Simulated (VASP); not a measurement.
# ZrSi2: single point with PBE+D3(BJ)

ZrSi2:

```xyz
6
Lattice="1.8316 -7.1971 0.0000 1.8316 7.1971 0.0000 0.0000 0.0000 3.6282" Properties=species:S:1:pos:R:3 pbc="T T T"
Zr    1.8316   -1.4997    0.9070
Zr    1.8316    1.4997    2.7211
Si    1.8316   -6.4109    0.9070
Si    1.8316    6.4109    2.7211
Si    1.8316    3.5990    0.9070
Si    1.8316   -3.5990    2.7211
```

* Program: VASP 6.6.1
* Task: single point
* Functional: PBE
* Dispersion: D3(BJ)
* Potentials or basis: VASP PAW PBE potentials, release 64 (Zr_sv, Si)
* Cutoff: 520 eV
* k mesh: 6 × 6 × 6
* Occupations: gaussian, width 0.05 eV
* Spin: no spin polarisation
* Dipole correction: no
* Further INCAR settings: ALGO = Normal; EDIFF = 1e-06; NBANDS = 29

- Pressure: 2.0 GPa
- Largest force: 0.011 eV/Å
- Band gap on the k mesh: zero (bands 20 and 21 overlap by 0.94 eV)
- Dispersion energy per atom: -0.508 eV

Forces in eV/Å, atoms in the order of the input:
```
Zr   0.000 -0.003  0.000
Zr   0.000  0.003  0.000
Si   0.000 -0.011  0.000
Si   0.000  0.011  0.000
Si   0.000  0.000  0.000
Si   0.000  0.000  0.000
```

Levels at points of the mesh, in eV from the Fermi level:
| k point | band 18 | band 19 | band 20 | band 21 | band 22 | band 23 |
| --- | --- | --- | --- | --- | --- | --- |
| (0.00, 0.00, 0.00) | -2.48 | -2.43 | -0.01 | 0.96 | 1.32 | 1.44 |
| (0.50, 0.00, 0.00) | -1.71 | -0.97 | -0.60 | -0.56 | 0.93 | 0.97 |
| (0.50, 0.50, 0.00) | -2.04 | -1.54 | 0.39 | 0.86 | 1.08 | 1.36 |
| (0.00, 0.00, 0.50) | -2.11 | -0.18 | -0.18 | 0.20 | 0.20 | 1.51 |
| (0.50, 0.00, 0.50) | -3.31 | -2.35 | -2.35 | 2.21 | 2.21 | 3.10 |
| (0.50, 0.50, 0.50) | -2.48 | -1.08 | -1.08 | 0.05 | 0.05 | 2.28 |

It took 2.1 min on 1 thread of AMD EPYC 9R45 96-Core Processor (Zen 5) (shared host), peak memory 0.31 GiB.

Caveat: three body term missing.
